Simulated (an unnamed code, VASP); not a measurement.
## Cs in VASP and in the unnamed code

The input INCAR:

```
PREC = Accurate
ENCUT = 600
EDIFF = 1E-7
ISMEAR = -1
SIGMA = 0.1
LREAL = False
LASPH = True
NELM = 60
ALGO = Normal
ISIF = 3
LWAVE = False
LCHARG = False
GGA = RP
IBRION = 2
NSW = 80
EDIFFG = -0.01
```

Contents of KPOINTS:

```
Automatic mesh
0
Gamma
  5 5 6
```

File POSCAR:

```
Cs
1.0
    8.5460026433      0.0000000000      0.0000000000
   -4.2730013217      7.4010553899      0.0000000000
    0.0000000000      0.0000000000      5.2386996204
Cs
3
Direct
    0.0000000000      0.0000000000      0.0000000000
    0.3333333333      0.6666666667      0.5000000000
    0.6666666667      0.3333333333      0.5000000000
```

Input for the unnamed code:

```yaml
crystal:
  lattice:
    - [8.5460026433, 0.0, 0.0]
    - [-4.2730013217, 7.4010553899, 0.0]
    - [0.0, 0.0, 5.2386996204]
  atoms:
    - { symbol: Cs, position: [0.0, 0.0, 0.0] }
    - { symbol: Cs, position: [0.3333333333, 0.6666666667, 0.5] }
    - { symbol: Cs, position: [0.6666666667, 0.3333333333, 0.5] }
hamiltonian:
  xc: rpbe
  pseudopotentials:
    kind: paw
    paw:
      Cs: "pseudopotentials/Cs.paw"
basis:
  ecutwfc: 420
  fft_grid_basis: typed
kpoints:
  mp_grid: { grid: [5, 5, 6], shift: [0, 0, 0] }
magnetization:
  spin_polarized: false
scf:
  occupations: { method: fermi_dirac, width: 0.1 }
relax:
  max_steps: 60
  f_tol: 0.01
  cell: {}
```

Alike in both runs: task relaxation of cell and atoms; functional RPBE; k mesh 5 × 5 × 6; occupations fermi-dirac, width 0.1 eV; no spin polarisation.

|  | VASP | unnamed code |
| --- | --- | --- |
| version | VASP 6.6.1 | unnamed code |
| potentials or method | VASP PAW PBE potentials, release 64 (Cs_sv) | plane waves (420 eV) with PAW, scalar-relativistic |
| plane-wave cutoff (eV) | 600 | 420 |
| valence electrons in the cell | 27 | 27 |

The unnamed code gave:

```
relaxed volume (Å³/atom)                                                      : 131.91
relaxed length of the cell vector where the two differ most in proportion (Å) : 9.127
```

**Question.** Which values does VASP return?

**Answer.** Relaxed volume (Å³/atom): 132.59; relaxed length of the cell vector where the two differ most in proportion (Å): 9.156.

VASP's potentials were made for PBE, not for RPBE.

Neither program's run includes spin-orbit coupling. Noted on VASP's run: the volume moved by over 15 %.

Time and hardware:

- unnamed code: 12 s of wall time on 2 threads of an Intel Xeon 6975P-C (Granite Rapids).

Each run was timed once on a host shared with other jobs, which can slow it. The unnamed code's time covers its whole relaxation, of 5 steps. The unnamed code was a development build. These times show the scale of the cost.
